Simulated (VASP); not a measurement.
# W (Pmmn) in VASP: notebook

The runs below take W through single point, with PBEsol.

Everything below comes from runs of VASP 6.6.1. Logs are shortened: lines on timing, memory, paths and dates and some standing lists are left out, and cuts for length are marked.

### 1 The cell of the first run

The structure is orthorhombic, space group Pmmn (No. 59). Conventional cell: a = 2.871 Å, b = 4.060 Å, c = 2.871 Å, α = 90.00°, β = 90.00°, γ = 90.00°. W (site symmetry mm2) has 12 W at 2.69 to 3.09 Å within 3.6 Å.

### 2 Single point, PBEsol (atoms displaced along a vibrational mode)

File INCAR:

```
  PREC = Accurate
  ENCUT = 520
  EDIFF = 1E-6
  ISMEAR = 0
  SIGMA = 0.15
  LREAL = F
  LASPH = T
  NELM = 80
  ALGO = Fast
  ISIF = 2
  LWAVE = F
  LCHARG = T
  GGA = PS
  LELF = T
  LVHAR = T
  NBANDS = 21
```

File KPOINTS:

```
Automatic mesh
0
Gamma
  16 16 12
```

File POSCAR:

```
W
1.0
    0.0000000000     -2.0300000000     -2.0300000000
    0.0000000000      2.0300000000     -2.0300000000
    4.0600000000      0.0000000000      0.0000000000
W
2
Direct
    0.4303343073      0.5000000000      0.5000000000
    0.0696656927      0.0000000000      0.0000000000
```

Potentials or basis: VASP PAW PBE potentials, release 64 (W_sv).

On the command line:

```sh
$ cat potpaw_PBE.64/W_sv/POTCAR > POTCAR
$ mpirun -np 1 vasp_std > vasp.out
```

OUTCAR:

```text
PREC = Accurate
   ENCUT = 520
   EDIFF = 1E-6
   ISMEAR = 0
   LREAL = F
   LASPH = T
   NELM = 80
   ISIF = 2
   GGA = PS

 ion  position               nearest neighbor table
   1  0.430  0.500  0.500-   2 2.69   2 2.69   2 2.69   2 2.69   2 3.09   2 3.09   2 3.09   2 3.09

   2  0.070  0.000  0.000-   1 2.69   1 2.69   1 2.69   1 2.69   1 3.09   1 3.09   1 3.09   1 3.09

  LATTYP: Found a simple tetragonal cell.
 ALAT       =     2.8708535316
 C/A-ratio  =     1.4142135624

  Lattice vectors:

 A1 = (   0.0000000000,  -2.0300000000,  -2.0300000000)
 A2 = (   0.0000000000,   2.0300000000,  -2.0300000000)
 A3 = (   4.0600000000,   0.0000000000,   0.0000000000)

Analysis of symmetry for initial positions (statically):
=====================================================================
 Subroutine PRICEL returns:
 Original cell was already a primitive cell.

 Routine SETGRP: Setting up the symmetry group for a
 simple tetragonal supercell.

 Subroutine GETGRP returns: Found  8 space group operations
 (whereof  4 operations were pure point group operations)
 out of a pool of 16 trial point group operations.

The static configuration has the point symmetry C_2v.
 The point group associated with its full space group is D_2h.

Analysis of symmetry for dynamics (positions and initial velocities):
=====================================================================
 Subroutine PRICEL returns:
 Original cell was already a primitive cell.

 Routine SETGRP: Setting up the symmetry group for a
 simple tetragonal supercell.

 Subroutine GETGRP returns: Found  8 space group operations
 (whereof  4 operations were pure point group operations)
 out of a pool of 16 trial point group operations.

The dynamic configuration has the point symmetry C_2v.
 The point group associated with its full space group is D_2h.

 Subroutine INISYM returns: Found  8 space group operations
 (whereof  4 operations are pure point group operations),
 and found     1 'primitive' translations

----------------------------------------------------------------------------------------

                                     Primitive cell

  volume of cell :      33.4617

  direct lattice vectors                    reciprocal lattice vectors
     0.000000000 -2.030000000 -2.030000000     0.000000000 -0.246305419 -0.246305419
     0.000000000  2.030000000 -2.030000000     0.000000000  0.246305419 -0.246305419
     4.060000000  0.000000000  0.000000000     0.246305419  0.000000000  0.000000000

  length of vectors
     2.870853532  2.870853532  4.060000000     0.348328464  0.348328464  0.246305419

  position of ions in fractional coordinates (direct lattice)
     0.430334307  0.500000000  0.500000000
     0.069665693  0.000000000  0.000000000

  ion indices of the primitive-cell ions
   primitive index   ion index
                 1           1
                 2           2

----------------------------------------------------------------------------------------

 KPOINTS: Automatic mesh

Automatic generation of k-mesh.
 Grid dimensions read from file:
 generate k-points for:   16   16   12

 Generating k-lattice:

  Cartesian coordinates                     Fractional coordinates (reciprocal lattice)
     0.000000000 -0.015394089 -0.015394089     0.062500000  0.000000000  0.000000000
     0.000000000  0.015394089 -0.015394089     0.000000000  0.062500000  0.000000000
     0.020525452  0.000000000  0.000000000     0.000000000  0.000000000  0.083333333

  Length of vectors
     0.021770529  0.021770529  0.020525452

  Shift w.r.t. Gamma in fractional coordinates (k-lattice)
     0.000000000  0.000000000  0.000000000

 Subroutine IBZKPT returns following result:
 ===========================================

 Found    567 irreducible k-points:

 Following reciprocal coordinates:
            Coordinates               Weight
  0.000000  0.000000  0.000000      1.000000
  0.062500  0.000000  0.000000      2.000000
  0.000000  0.062500  0.000000      2.000000
  0.125000  0.000000  0.000000      2.000000
  0.000000  0.125000  0.000000      2.000000
  0.187500  0.000000  0.000000      2.000000
[... 16 lines left out ...]
  0.250000  0.062500  0.000000      4.000000
 -0.062500  0.250000  0.000000      4.000000
 [... further k-points ...]
   k-points           NKPTS =    567   k-points in BZ     NKDIM =    567   number of bands    NBANDS=     21
   number of dos      NEDOS =    301   number of ions     NIONS =      2
   total plane-waves  NPLWV =  17280
   dimension x,y,z NGX =    24 NGY =   24 NGZ =   30
   dimension x,y,z NGXF=    48 NGYF=   48 NGZF=   60
   ions per type =               2
   NGX,Y,Z   is equivalent  to a cutoff of  13.90, 13.90, 12.28 a.u.
   NGXF,Y,Z  is equivalent  to a cutoff of  27.80, 27.80, 24.57 a.u.
 SYSTEM =  unknown system
   PREC   = accura    normal or accurate (medium, high low for compatibility)
   ISTART =      0    job   : 0-new  1-cont  2-samecut
   ICHARG =      2    charge: 1-file 2-atom 10-const
   ISPIN  =      1    spin polarized calculation?
   LNONCOLLINEAR =      F non collinear calculations
   LSORBIT =      F    spin-orbit coupling
   LASPH  =      T    aspherical Exc in radial PAW
   ENCUT  =  520.0 eV  38.22 Ry    6.18 a.u.   5.34  5.34  7.55*2*pi/ulx,y,z
   NELM   =     80;   NELMIN=  2; NELMDL= -5     # of ELM steps
   EDIFF  = 0.1E-05   stopping-criterion for ELM
   LREAL  =      F    real-space projection
[... 7 lines left out ...]
   TEBEG  =    0.0;   TEEND  =   0.0 temperature during run
   PSTRESS=    0.0 pullay stress
   NELECT =      28.0000    total number of electrons
   NUPDOWN=      -1.0000    fix difference up-down
   EMIN   =  10.00;   EMAX   =-10.00  energy-range for DOS
   EFERMI =   0.00;   METHOD = LEGACY
   ISMEAR =     0;   SIGMA  =   0.15  broadening in eV -4-tet -1-fermi 0-gaus
   EFERMI_NEDOS =   21; number of points for ismear=-14 and -15
   IALGO  =     68    algorithm
   IMIX   =      4    mixing-type and parameters
     AMIX     =   0.40;   BMIX     =  1.00
     AMIX_MAG =   1.60;   BMIX_MAG =  1.00
  volume/ion in A,a.u.               =      16.73       112.91
  Fermi-wavevector in a.u.,A,eV,Ry     =   1.542688  2.915258 32.380324  2.379887
  Thomas-Fermi vector in A             =   2.648457
   LORBIT       =      0    0 simple, 1 ext, 2 COOP (PROOUT), +10 PAW based schemes
   GGA     = PS    functional components
   LHFCALC =     F    Hartree Fock is set to
   AEXX    =    0.0000 exact exchange contribution
   IVDW    =     0    specifies the selected vdW correction
   LEPSILON=     F    determine dielectric tensor
   LRPA    =     F    only Hartree local field effects (RPA)
 non-spin polarized calculation
 RMM-DIIS sequential band-by-band and
 Gauss-broadening in eV      SIGMA  =   0.15
  energy-cutoff  :      520.00
  volume of cell :       33.46
 maximum number of plane-waves:       928
 NGX is ok and might be reduce to    24

 number of electron      28.0000001 magnetization

 Free energy of the ion-electron system (eV)
  ---------------------------------------------------
  ext. energy  EPLUGINS =         0.00000000
  ---------------------------------------------------
  free energy    TOTEN  =       -26.38931607 eV

  energy without entropy =      -26.36769257  energy(sigma->0) =      -26.37850432

 E-fermi :  10.1593     XC(G=0): -13.4146

 val. band max:       10.1565483242   @ k =  -0.0625   0.1875   0.0833
 cond. band min:      10.1726884656   @ k =   0.4375   0.0625   0.1667
 fundamental gap:      0.0161401414
 Fermi energy:        10.1593424524

 k-point     1 :       0.0000    0.0000    0.0000
  band No.  band energies     occupation
      1     -63.5653      2.00000
      2     -63.3955      2.00000
      3     -28.3318      2.00000
      4     -27.6601      2.00000
      5     -27.5802      2.00000
      6     -27.3095      2.00000
[... 13 lines left out ...]
     20      16.2130      0.00000
     21      21.7031      0.00000

 k-point     2 :       0.0625    0.0000    0.0000
  band No.  band energies     occupation
      1     -63.5633      2.00000
      2     -63.3950      2.00000
      3     -28.3233      2.00000
      4     -27.6558      2.00000
      5     -27.6005      2.00000
      6     -27.3354      2.00000
[... 13 lines left out ...]
     20      16.1554      0.00000
     21      21.6626      0.00000

 k-point     3 :       0.0000    0.0625    0.0000
  band No.  band energies     occupation
      1     -63.5624      2.00000
      2     -63.3959      2.00000
      3     -28.3182      2.00000
      4     -27.6806      2.00000
      5     -27.5781      2.00000
      6     -27.3078      2.00000
[... 13 lines left out ...]
     20      16.7249      0.00000
     21      20.9064      0.00000

 k-point     4 :       0.1250    0.0000    0.0000
  band No.  band energies     occupation
      1     -63.5575      2.00000
      2     -63.3938      2.00000
      3     -28.2989      2.00000
      4     -27.6578      2.00000
      5     -27.6433      2.00000
      6     -27.4090      2.00000
[... 13 lines left out ...]
     20      16.3024      0.00000
     21      20.5104      0.00000

 k-point     5 :       0.0000    0.1250    0.0000
  band No.  band energies     occupation
      1     -63.5541      2.00000
      2     -63.3971      2.00000
      3     -28.2783      2.00000
      4     -27.7369      2.00000
      5     -27.5744      2.00000
      6     -27.3045      2.00000
[... 13 lines left out ...]
     20      17.8366      0.00000
     21      19.7344      0.00000
[... 382 lines left out ...]
     20      18.0325      0.00000
     21      19.5796      0.00000

 k-point    22 :      -0.0625    0.1875    0.0000
  band No.  band energies     occupation
      1     -63.5391      2.00000
      2     -63.3990      2.00000
      3     -28.2063      2.00000
      4     -27.8163      2.00000
      5     -27.5974      2.00000
      6     -27.3765      2.00000
[... 13 lines left out ...]
     20      18.8765      0.00000
     21      19.1979      0.00000

 k-point    23 :       0.2500    0.0625    0.0000
  band No.  band energies     occupation
      1     -63.5352      2.00000
      2     -63.3903      2.00000
      3     -28.2020      2.00000
      4     -27.8408      2.00000
      5     -27.6666      2.00000
      6     -27.5971      2.00000
[... 13 lines left out ...]
     20      18.7189      0.00000
     21      19.3847      0.00000

 k-point    24 :      -0.0625    0.2500    0.0000
  band No.  band energies     occupation
      1     -63.5224      2.00000
      2     -63.4032      2.00000
      3     -28.1209      2.00000
      4     -27.9043      2.00000
      5     -27.6500      2.00000
      6     -27.4335      2.00000
[... 13 lines left out ...]
     20      17.9132      0.00000
     21      20.5898      0.00000

 [... further k-points ...]

------------------------ aborting loop because EDIFF is reached ----------------------------------------

  FORCE on cell =-STRESS in cart. coord.  units (eV):
  Direction    XX          YY          ZZ          XY          YZ          ZX
  --------------------------------------------------------------------------------------
  -------------------------------------------------------------------------------------
  Total       -0.3101500     -1.3866013     -1.3866013      0.0000000     -2.4463663      0.0000000
  in kB      -14.8502658    -66.3917432    -66.3917432      0.0000000   -117.1342689      0.0000000
  external PRESSURE =     -49.2112507 kB  Pullay stress =       0.0000000 kB

 VOLUME and BASIS-vectors are now :
 -----------------------------------------------------------------------------
  energy-cutoff  :      520.00
  volume of cell :       33.46
      direct lattice vectors                 reciprocal lattice vectors
     0.000000000 -2.030000000 -2.030000000     0.000000000 -0.246305419 -0.246305419
     0.000000000  2.030000000 -2.030000000     0.000000000  0.246305419 -0.246305419
     4.060000000  0.000000000  0.000000000     0.246305419  0.000000000  0.000000000

 POSITION                                       TOTAL-FORCE (eV/Angst)
 -----------------------------------------------------------------------------------
      2.03000      0.14142     -1.88858         0.000000     -0.638590     -0.638590
      0.00000     -0.14142     -0.14142         0.000000      0.638590      0.638590
 -----------------------------------------------------------------------------------
    total drift:                               -0.000000     -0.000000      0.000000

  FREE ENERGIE OF THE ION-ELECTRON SYSTEM (eV)
  ---------------------------------------------------
  free  energy   TOTEN  =       -26.3893160682 eV

  energy  without entropy=      -26.3676925735  energy(sigma->0) =      -26.37850432
```

It took 2.5 min on 1 thread of Intel Xeon Platinum 8488C (Sapphire Rapids), shared host; peak memory 0.4 GiB.

Results:

```
Free energy            : -26.3893 eV
Pressure               : -4.9 GPa
Largest force          : 0.903 eV/Å
Band gap on the k mesh : zero (bands 14 and 15 overlap by 2.50 eV)
```

Forces in eV/Å, atoms in the order of the input:
```
W    0.000 -0.639 -0.639
W    0.000  0.639  0.639
```

Stress tensor (GPa, compression positive):
```
 -1.49   0.00   0.00
  0.00  -6.64 -11.71
  0.00 -11.71  -6.64
```

Caveat: the cell differs from its parent crystal (atoms displaced along a vibrational mode); the stress differs along the axes, from -7 to -1 GPa; the PAW data sets were made with another functional, which shifts forces and pressure a little; spin-orbit coupling is left out, which moves the levels of the heavy elements.

### 3 Single point, PBEsol (atoms displaced along a vibrational mode)

File INCAR:

```
SYSTEM = W
ALGO = Fast
EDIFF = 1E-6
ENCUT = 520
GGA = PS
ISIF = 2
ISMEAR = 0
LASPH = .TRUE.
LCHARG = .FALSE.
LREAL = .FALSE.
LWAVE = .FALSE.
NBANDS = 21
NELM = 60
PREC = Accurate
SIGMA = 0.15
```

File KPOINTS:

```
k-points
0
G
  16 16 12
  0 0 0
```

File POSCAR:

```
W
1.0
    0.0000000000     -2.0300000000     -2.0300000000
    0.0000000000      2.0300000000     -2.0300000000
    4.0600000000      0.0000000000      0.0000000000
W
2
Direct
    0.5522492695      0.5000000000      0.5000000000
   -0.0522492695      0.0000000000      0.0000000000
```

Potentials or basis: VASP PAW PBE potentials, release 64 (W_sv).

On the command line:

```sh
$ cat potpaw_PBE.64/W_sv/POTCAR > POTCAR
$ mpirun -np 1 vasp_std > vasp.out
```

Wall time 2.5 min (1 thread of Intel Xeon Platinum 8488C (Sapphire Rapids), shared host); peak memory 0.4 GiB.

The run converged. Its results:

```
Free energy            : -26.4680 eV
Pressure               : -7.9 GPa
Largest force          : 0.684 eV/Å
Band gap on the k mesh : zero (bands 14 and 15 overlap by 2.87 eV)
```

Forces in eV/Å, atoms in the order of the input:
```
W    0.000  0.484  0.484
W    0.000 -0.484 -0.484
```

Stress tensor (GPa, compression positive):
```
-5.76  0.00  0.00
 0.00 -8.94 -7.86
 0.00 -7.86 -8.94
```

Levels at points of the mesh, in eV from the Fermi level:
| k point | band 12 | band 13 | band 14 | band 15 | band 16 | band 17 |
| --- | --- | --- | --- | --- | --- | --- |
| (0.00, 0.00, 0.00) | -0.93 | -0.81 | -0.16 | 2.29 | 2.64 | 2.97 |
| (0.50, 0.00, 0.00) | -2.60 | -1.19 | -0.75 | 0.52 | 0.79 | 1.13 |
| (0.00, 0.50, 0.00) | -2.21 | -2.13 | -2.13 | 1.28 | 1.28 | 2.46 |
| (0.50, 0.50, 0.00) | -4.35 | 2.43 | 2.43 | 5.13 | 5.13 | 5.41 |
| (0.00, 0.00, 0.50) | -3.11 | -0.39 | -0.39 | 1.29 | 1.29 | 2.30 |
| (0.50, 0.00, 0.50) | -1.04 | -0.77 | -0.77 | 0.66 | 0.66 | 4.73 |
| (0.00, 0.50, 0.50) | -1.06 | -0.45 | -0.45 | 0.59 | 0.59 | 3.99 |
| (0.50, 0.50, 0.50) | -2.30 | -1.63 | -1.63 | 1.55 | 1.55 | 5.58 |

Caveat: the cell differs from its parent crystal (atoms displaced along a vibrational mode); the cell stands under tension; the PAW data sets were made with another functional, which shifts forces and pressure a little; spin-orbit coupling is left out, which moves the levels of the heavy elements.

### 4 Single point, PBEsol (atoms displaced along a vibrational mode)

File INCAR:

```
PREC = Accurate
ENCUT = 520
EDIFF = 1E-7
ISMEAR = 0
SIGMA = 0.15
LREAL = F
LASPH = T
NELM = 80
ALGO = Fast
ISIF = 2
LWAVE = F
LCHARG = F
GGA = PS
NBANDS = 21
```

File KPOINTS:

```
regular mesh
0
Gamma
  16 16 12
```

File POSCAR:

```
W
1.0
    0.0000000000     -2.0300000000     -2.0300000000
    0.0000000000      2.0300000000     -2.0300000000
    4.0600000000      0.0000000000      0.0000000000
W
2
Direct
    0.4651671536      0.5000000000      0.5000000000
    0.0348328464      0.0000000000      0.0000000000
```

On the command line:

```sh
$ cat potpaw_PBE.64/W_sv/POTCAR > POTCAR
$ mpirun -np 1 vasp_std > vasp.out
```

Run time: 2.8 min. Hardware: 1 thread of Intel Xeon Platinum 8488C (Sapphire Rapids), shared host; peak memory 0.4 GiB.

It converged, with:

| Item | Value |
| --- | --- |
| Free energy | -26.5261 eV |
| Pressure | -10.2 GPa |
| Largest force | 0.480 eV/Å |
| Band gap on the k mesh | zero (bands 14 and 15 overlap by 3.12 eV) |

Forces in eV/Å, atoms in the order of the input:
```
W    0.000 -0.339 -0.339
W    0.000  0.339  0.339
```

Stress tensor (GPa, compression positive):
```
 -8.92   0.00   0.00
  0.00 -10.84  -4.17
  0.00  -4.17 -10.84
```

Levels at points of the mesh, in eV from the Fermi level:
| k point | band 11 | band 12 | band 13 | band 14 | band 15 | band 16 | band 17 | band 18 |
| --- | --- | --- | --- | --- | --- | --- | --- | --- |
| (0.00, 0.00, 0.00) | -4.35 | -0.70 | -0.65 | -0.36 | 2.39 | 2.57 | 2.97 | 4.73 |
| (0.50, 0.00, 0.00) | -2.53 | -2.38 | -1.48 | -1.11 | 0.65 | 1.04 | 1.27 | 3.20 |
| (0.00, 0.50, 0.00) | -2.11 | -2.11 | -1.95 | -1.95 | 1.07 | 1.07 | 2.34 | 2.34 |
| (0.50, 0.50, 0.00) | -4.37 | -4.37 | 2.70 | 2.70 | 5.16 | 5.16 | 5.41 | 5.41 |
| (0.00, 0.00, 0.50) | -2.95 | -2.95 | -0.26 | -0.26 | 1.43 | 1.43 | 1.94 | 1.94 |
| (0.50, 0.00, 0.50) | -0.88 | -0.88 | -0.76 | -0.76 | 0.64 | 0.64 | 4.84 | 4.84 |
| (0.00, 0.50, 0.50) | -0.89 | -0.89 | -0.61 | -0.61 | 0.60 | 0.60 | 4.48 | 4.48 |
| (0.50, 0.50, 0.50) | -2.12 | -2.12 | -1.80 | -1.80 | 1.39 | 1.39 | 5.62 | 5.62 |

Caveat: the cell differs from its parent crystal (atoms displaced along a vibrational mode); the cell stands under tension; the PAW data sets were made with another functional, which shifts forces and pressure a little; spin-orbit coupling is left out, which moves the levels of the heavy elements.

### 5 Overview

```csv
cell,further INCAR settings,gap on the mesh (eV),pressure (GPa),largest force (eV/Å)
"as given, atomic positions A",ALGO = Fast; EDIFF = 1e-06; NBANDS = 21,none,-4.9,0.90
"as given, atomic positions B",ALGO = Fast; EDIFF = 1e-06; NBANDS = 21,none,-7.9,0.68
"as given, atomic positions C",ALGO = Fast; EDIFF = 1e-07; NBANDS = 21,none,-10.2,0.48
```

Alike in all rows: task single point; level PBEsol; potentials or basis VASP PAW PBE potentials, release 64 (W_sv); no spin polarisation; k mesh 16 × 16 × 12; cutoff (eV) 520; smearing gaussian 0.15 eV.

Caveats: the PAW data sets were made with another functional, which shifts forces and pressure a little; spin-orbit coupling is left out, which moves the levels of the heavy elements; the cell stands under tension (at least some runs); the stress differs along the axes, from -7 to -1 GPa (at least some runs).

Absolute energies hang on the potentials; compare differences alone.
